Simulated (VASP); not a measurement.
# Be2ZnSO3 (Cm) in VASP: vibrations by perturbation theory with PBE

Aim: the vibrations by perturbation theory of Be2ZnSO3 with PBE.

Program: VASP 6.6.1. These are calculated values, not measurements. Logs are shortened: lines on timing, memory, paths and dates and some standing lists are left out, and cuts for length are marked.

## (1) The cell of the first run

It takes space group Cm (No. 8, monoclinic). The conventional cell has a = 5.289 Å, b = 6.701 Å, c = 5.707 Å, α = 90.00°, β = 104.43°, γ = 90.00°. Within 2.1 Å of Be (site symmetry 1) lie 3 O at 1.55 to 1.66 Å. Zn (site symmetry m) has 2 O at 1.93 Å and 1 S at 2.26 Å within 2.6 Å. Within 2.3 Å of S (site symmetry m) lie 1 O at 1.71 Å and 1 Zn at 2.26 Å. Within 2.1 Å of O (site symmetry 1) lie 2 Be at 1.55 Å and 1 Zn at 1.93 Å. O (site symmetry m) has 2 Be at 1.66 Å and 1 S at 1.71 Å within 2.2 Å.

## (2) Vibrations by perturbation theory, PBE

INCAR

```
ALGO     = Normal         # electronic algorithm
EDIFF    = 1E-8           # SCF threshold, eV
ENCUT    = 520            # plane-wave cutoff, eV
GGA      = PE             # functional
IBRION   = 8              # ionic algorithm
ISIF     = 2              # what is computed and relaxed
ISMEAR   = 0              # smearing method
KPAR     = 4            
LASPH    = T              # aspherical terms in the spheres
LCHARG   = F              # write CHGCAR
LEPSILON = T              # dielectric tensor by DFPT
LREAL    = F              # projectors in reciprocal space
LWAVE    = F              # write WAVECAR
NELM     = 80             # most SCF steps
NSW      = 1              # ionic steps
PREC     = Accurate       # precision mode
SIGMA    = 0.01           # smearing width, eV
```

KPOINTS

```
k-points
0
Gamma
  6 6 4
```

POSCAR

```
Be2ZnSO3
1.0
    2.6442076177     -3.3503238703     -0.0259176223
    2.6442076177      3.3503238703     -0.0259176223
   -1.3678454679      0.0000000000      5.5409413427
Be Zn S O
2 1 1 3
Direct
    0.4171761676      0.0112923314      0.5476832271
    0.0112923314      0.4171761676      0.5476832271
    0.6608269322      0.6608269322      0.8805033467
    0.7806227573      0.7806227573      0.2894946657
    0.7271579355      0.2884821377      0.6751129303
    0.2884821377      0.7271579355      0.6751129303
    0.1144417381      0.1144417381      0.3844096728
```

Potentials or basis: VASP PAW PBE potentials, release 64 (Be, Zn, S, O).

Started as:

```console
cat potpaw_PBE.64/Be/POTCAR potpaw_PBE.64/Zn/POTCAR potpaw_PBE.64/S/POTCAR potpaw_PBE.64/O/POTCAR > POTCAR
mpirun -np 4 vasp_std > vasp.out
```

OUTCAR:

```text
EDIFF = 1E-8
   ENCUT = 520
   GGA = PE
   IBRION = 8
   ISIF = 2
   ISMEAR = 0
   LASPH = T
   LEPSILON = T
   LREAL = F
   NELM = 80
   NSW = 1
   PREC = Accurate

 ion  position               nearest neighbor table
   1  0.417  0.011  0.548-   6 1.55   5 1.55   7 1.66   4 2.55
   2  0.011  0.417  0.548-   5 1.55   6 1.55   7 1.66   4 2.55
   3  0.661  0.661  0.881-   5 1.93   6 1.93   4 2.26
   4  0.781  0.781  0.289-   7 1.71   3 2.26   1 2.55   2 2.55
   5  0.727  0.288  0.675-   2 1.55   1 1.55   3 1.93
   6  0.288  0.727  0.675-   1 1.55   2 1.55   3 1.93
   7  0.114  0.114  0.384-   1 1.66   2 1.66   4 1.71

  LATTYP: Found a base centered monoclinic cell.
 ALAT       =     5.2886692650
 B/A-ratio  =     1.2669818067
 C/A-ratio  =     1.0791521632
 COS(beta)  =    -0.2491708584

  Lattice vectors:

 A1 = (   2.6442076177,  -3.3503238703,  -0.0259176223)
 A2 = (   2.6442076177,   3.3503238703,  -0.0259176223)
 A3 = (  -1.3678454679,   0.0000000000,   5.5409413427)

Analysis of symmetry for initial positions (statically):
=====================================================================
 Subroutine PRICEL returns:
 Original cell was already a primitive cell.

 Routine SETGRP: Setting up the symmetry group for a
 base centered monoclinic supercell.

 Subroutine GETGRP returns: Found  2 space group operations
 (whereof  2 operations were pure point group operations)
 out of a pool of  4 trial point group operations.

The static configuration has the point symmetry C_1h.

Analysis of symmetry for dynamics (positions and initial velocities):
=====================================================================
 Subroutine PRICEL returns:
 Original cell was already a primitive cell.

 Routine SETGRP: Setting up the symmetry group for a
 base centered monoclinic supercell.

 Subroutine GETGRP returns: Found  2 space group operations
 (whereof  2 operations were pure point group operations)
 out of a pool of  4 trial point group operations.

[... 932 lines left out ...]
    2     0.01126     1.96892     0.05736
    3    -0.03518    -0.06265     1.53561
 ion    2
    1     2.05561     0.48179     0.05329
    2    -0.01126     1.96892    -0.05736
    3    -0.03518     0.06265     1.53561
 ion    3
    1     1.27344     0.00000     0.23886
    2     0.00000     1.99801     0.00000
    3     0.25908     0.00000     2.51769
 ion    4
    1     0.47796     0.00000     0.29660
    2     0.00000    -0.74257     0.00000
    3     0.53573     0.00000    -0.59005
 ion    5
    1    -2.14131    -0.04350    -0.06872
    2    -0.18258    -1.81714    -0.51362
    3    -0.12947    -0.33522    -1.96452
 ion    6
    1    -2.14131     0.04350    -0.06872
    2     0.18258    -1.81714     0.51362
    3    -0.12947     0.33522    -1.96452
 ion    7
    1    -1.57999     0.00000    -0.50458
    2     0.00000    -1.55898     0.00000
    3    -0.46551     0.00000    -1.06981

 INTERNAL STRAIN TENSOR FOR ION    7 for displacements in x,y,z  (eV/Angst):
          X           Y           Z          XY          YZ          ZX
  --------------------------------------------------------------------------------
  x   -22.33531     2.35045    -0.06984     0.00000     0.00000    -1.90153
  y     0.00000     0.00000     0.00000    -1.76058     9.28587     0.00000
  z    -5.45206    11.02360     5.80918     0.00000     0.00000    -5.10084

 SECOND DERIVATIVES (NOT SYMMETRIZED)
 ------------------------------------
               1X          1Y          1Z          2X          2Y          2Z          3X          3Y          3Z          4X          4Y          4Z          5X          5Y          5Z          6X          6Y          6Z          7X          7Y          7Z
  1X   -23.916204   -2.391842   -1.651609    3.189339   -0.569187   -0.325949    0.108589    1.778825    0.114180    1.481179   -0.400778    1.100782    9.643602   -0.872255    4.105971    8.333305    2.457108   -3.515641    1.160191   -0.001872    0.172267
  1Y    -2.392555   -9.911453    5.573629    0.569662    2.066823    0.253522    1.182808    0.652103   -0.295312   -1.478342   -0.312897   -1.335561   -1.359532    1.213102   -0.905494    2.976820    2.340032   -2.014949    0.501140    3.952290   -1.275835
  1Z    -1.652643    5.573412  -11.724621   -0.326499   -0.253624   -2.593740    0.274001   -0.521032    2.204164    0.808023   -0.999315    0.236289    3.884780   -0.204472    4.194215   -3.684516   -1.635540    4.277010    0.696854   -1.959429    3.406682
  2X     3.189339    0.569187   -0.325949  -23.916204    2.391842   -1.651609    0.108589   -1.778825    0.114180    1.481179    0.400778    1.100782    8.333305   -2.457108   -3.515641    9.643602    0.872255    4.105971    1.160191    0.001872    0.172267
  2Y    -0.569662    2.066823   -0.253522    2.392555   -9.911453   -5.573629   -1.182808    0.652103    0.295312    1.478342   -0.312897    1.335561   -2.976820    2.340032    2.014949    1.359532    1.213102    0.905494   -0.501140    3.952290    1.275835
  2Z    -0.326499    0.253624   -2.593740   -1.652643   -5.573412  -11.724621    0.274001    0.521032    2.204164    0.808023    0.999315    0.236289   -3.684516    1.635540    4.277010    3.884780    0.204472    4.194215    0.696854    1.959429    3.406682
  3X     0.121524    1.182558    0.274285    0.121524   -1.182558    0.274285   -3.586275    0.000000   -3.000084    1.307533    0.000000   -0.771101    1.035455    1.084853    1.274235    1.035455   -1.084853    1.274235   -0.035217    0.000000    0.674146
  3Y     1.777018    0.678496   -0.523417   -1.777018    0.678496    0.523417    0.000000   -9.654460    0.000000    0.000000   -0.181295    0.000000    1.187145    4.231932    3.309698   -1.187145    4.231932   -3.309698    0.000000    0.014899    0.000000
  3Z     0.116292   -0.294477    2.220028    0.116292    0.294477    2.220028   -2.999684    0.000000  -15.369957    0.511604    0.000000    6.741138    1.307567    4.251492    2.683860    1.307567   -4.251492    2.683860   -0.359637    0.000000   -1.178956
  4X     1.479670   -1.479593    0.808441    1.479670    1.479593    0.808441    1.293445    0.000000    0.506181  -18.504261    0.000000   -5.248075    0.172086   -0.137077   -0.655660    0.172086    0.137077   -0.655660   13.907303    0.000000    4.436332
  4Y    -0.400734   -0.315025   -0.998388    0.400734   -0.315025    0.998388    0.000000   -0.212029    0.000000    0.000000   -4.186725    0.000000    0.930244    0.844507    1.045460   -0.930244    0.844507   -1.045460    0.000000    3.339789    0.000000
  4Z     1.099414   -1.335567    0.234599    1.099414    1.335567    0.234599   -0.771735    0.000000    6.724185   -5.254908    0.000000  -13.608890    0.401606   -0.020375    1.545274    0.401606    0.020375    1.545274    3.024602    0.000000    3.324959
  5X     9.642698   -1.358540    3.882498    8.325120   -2.976000   -3.683915    1.016146    1.185054    1.306391    0.168484    0.930623    0.401108  -26.298226    3.370440   -1.878965    5.880852    0.144305   -0.006713    1.264926   -1.295882   -0.020403
  5Y    -0.869539    1.206982   -0.202363   -2.461325    2.334140    1.635932    1.086054    4.196253    4.253311   -0.134910    0.838830   -0.017713    3.366952  -11.724266   -6.292695   -0.142615    1.589440   -0.318855   -0.844616    1.558622    0.942382
  5Z     4.098563   -0.903061    4.195168   -3.508208    2.016794    4.279642    1.273336    3.316219    2.669101   -0.654746    1.046697    1.548109   -1.877360   -6.291855  -12.363438   -0.006273    0.319803   -1.503076    0.674689    0.495403    1.174495
  6X     8.325120    2.976000   -3.683915    9.642698    1.358540    3.882498    1.016146   -1.185054    1.306391    0.168484   -0.930623    0.401108    5.880852   -0.144305   -0.006713  -26.298226   -3.370440   -1.878965    1.264926    1.295882   -0.020403
  6Y     2.461325    2.334140   -1.635932    0.869539    1.206982    0.202363   -1.086054    4.196253   -4.253311    0.134910    0.838830    0.017713    0.142615    1.589440    0.318855   -3.366952  -11.724266    6.292695    0.844616    1.558622   -0.942382
  6Z    -3.508208   -2.016794    4.279642    4.098563    0.903061    4.195168    1.273336   -3.316219    2.669101   -0.654746   -1.046697    1.548109   -0.006273   -0.319803   -1.503076   -1.877360    6.291855  -12.363438    0.674689   -0.495403    1.174495
  7X     1.158449    0.502214    0.691935    1.158449   -0.502214    0.691935   -0.051796    0.000000   -0.357825   13.915150    0.000000    3.018968    1.269589   -0.844454    0.674758    1.269589    0.844454    0.674758  -18.719429    0.000000   -5.394528
  7Y    -0.005465    3.948705   -1.960204    0.005465    3.948705    1.960204    0.000000   -0.013253    0.000000    0.000000    3.332386    0.000000   -1.296124    1.560536    0.494759    1.296124    1.560536   -0.494759    0.000000  -14.337617    0.000000
  7Z     0.166549   -1.276814    3.409029    0.166549    1.276814    3.409029    0.672053    0.000000   -1.197783    4.436095    0.000000    3.325768   -0.022950    0.940137    1.172272   -0.022950   -0.940137    1.172272   -5.395346    0.000000  -11.290587

 Eigenvectors and eigenvalues of the dynamical matrix
 ----------------------------------------------------

   1 f  =   29.067529 THz   182.636670 2PiTHz  969.588394 cm-1   120.213586 meV
             X         Y         Z           dx          dy          dz
      0.383814 -1.359842  3.023576    -0.567762   -0.061255   -0.056036
      0.383814  1.359842  3.023576    -0.567762    0.061255   -0.056036
      2.290335  0.000000  4.844563    -0.002883   -0.000000   -0.000528
      3.732273  0.000000  1.563609     0.027463    0.000000    0.015910
      1.762113 -1.469706  3.714438     0.402439   -0.086645    0.024076
      1.762113  1.469706  3.714438     0.402439    0.086645    0.024076
      0.079402  0.000000  2.124059     0.014058   -0.000000    0.014400
[... 191 lines left out ...]
  21 f/i=    0.049854 THz     0.313241 2PiTHz    1.662946 cm-1     0.206179 meV
             X         Y         Z           dx          dy          dz
      0.383814 -1.359842  3.023576    -0.000866    0.236697    0.000552
      0.383814  1.359842  3.023576     0.000866    0.236697   -0.000552
      2.290335  0.000000  4.844563     0.000000    0.626160   -0.000000
      3.732273  0.000000  1.563609     0.000000    0.445099   -0.000000
      1.762113 -1.469706  3.714438    -0.000013    0.315000   -0.002643
      1.762113  1.469706  3.714438     0.000013    0.315000    0.002643
      0.079402  0.000000  2.124059     0.000000    0.315108   -0.000000

--------------------------------------------------------------------------------------------------------

 MACROSCOPIC STATIC DIELECTRIC TENSOR IONIC CONTRIBUTION
 ------------------------------------------------------
           2.094962     0.000000    -0.429888
           0.000000     5.703236     0.000000
          -0.429888     0.000000     2.503506
 ------------------------------------------------------

 ELASTIC MODULI CONTR FROM IONIC RELAXATION (kBar)
 Direction    XX          YY          ZZ          XY          YZ          ZX
 --------------------------------------------------------------------------------
 XX       -1159.7857   -105.8548   -173.3018     -0.0000     -0.0000   -201.8240
 YY        -105.8548   -870.5227   -330.7096      0.0000     -0.0000      5.4829
 ZZ        -173.3018   -330.7096   -427.1101      0.0000     -0.0000     40.6576
 XY          -0.0000      0.0000      0.0000   -164.4568    -49.0997      0.0000
 YZ           0.0000     -0.0000     -0.0000    -49.0997   -576.7224      0.0000
 ZX        -201.8240      5.4829     40.6576      0.0000      0.0000   -622.6410
 --------------------------------------------------------------------------------

 PIEZOELECTRIC TENSOR IONIC CONTR  for field in x, y, z        (C/m^2)
          XX          YY          ZZ          XY          YZ          ZX
  --------------------------------------------------------------------------------
  x     0.05951    -0.40973    -0.24724    -0.00000    -0.00000     0.43545
  y    -0.00000     0.00000     0.00000    -0.55562    -0.10015    -0.00000
  z     0.69237    -0.10615     0.46861    -0.00000     0.00000    -0.07213
```

It took 20 min on 4 MPI ranks of Oxide Virtual Turin-like, shared host; peak memory 0.73 GiB.

What came out:

```
Electronic dielectric tensor (diagonal)                 : 3.15, 3.49, 3.90
Born charges (mean of the diagonal)                     : Be +1.85; Zn +1.93; S -0.28; O -1.97, -1.40 (each value once) e
Highest phonon frequency at Γ, LO-TO splitting left out : 970 cm⁻¹
```

Phonon frequencies in cm⁻¹ (negative: imaginary):
```tsv
q point	frequencies
(0.000, 0.000, 0.000)	-2 -1 -1 107 157 179 217 295 295 356 383 383 474 526 568 625 697 834 843 941 970
```

Electronic dielectric tensor:
```
3.15 0.00 0.11
0.00 3.49 0.00
0.12 0.00 3.90
```

Born effective charge tensors (e):
atom 1, Be
```
 2.06 -0.48  0.05
 0.01  1.97  0.06
-0.04 -0.06  1.54
```
atom 2, Be
```
 2.06  0.48  0.05
-0.01  1.97 -0.06
-0.04  0.06  1.54
```
atom 3, Zn
```
1.27 0.00 0.24
0.00 2.00 0.00
0.26 0.00 2.52
```
atom 4, S
```
 0.48  0.00  0.30
 0.00 -0.74  0.00
 0.54  0.00 -0.59
```
atom 5, O
```
-2.14 -0.04 -0.07
-0.18 -1.82 -0.51
-0.13 -0.34 -1.96
```
atom 6, O
```
-2.14  0.04 -0.07
 0.18 -1.82  0.51
-0.13  0.34 -1.96
```
atom 7, O
```
-1.58  0.00 -0.50
 0.00 -1.56  0.00
-0.47  0.00 -1.07
```
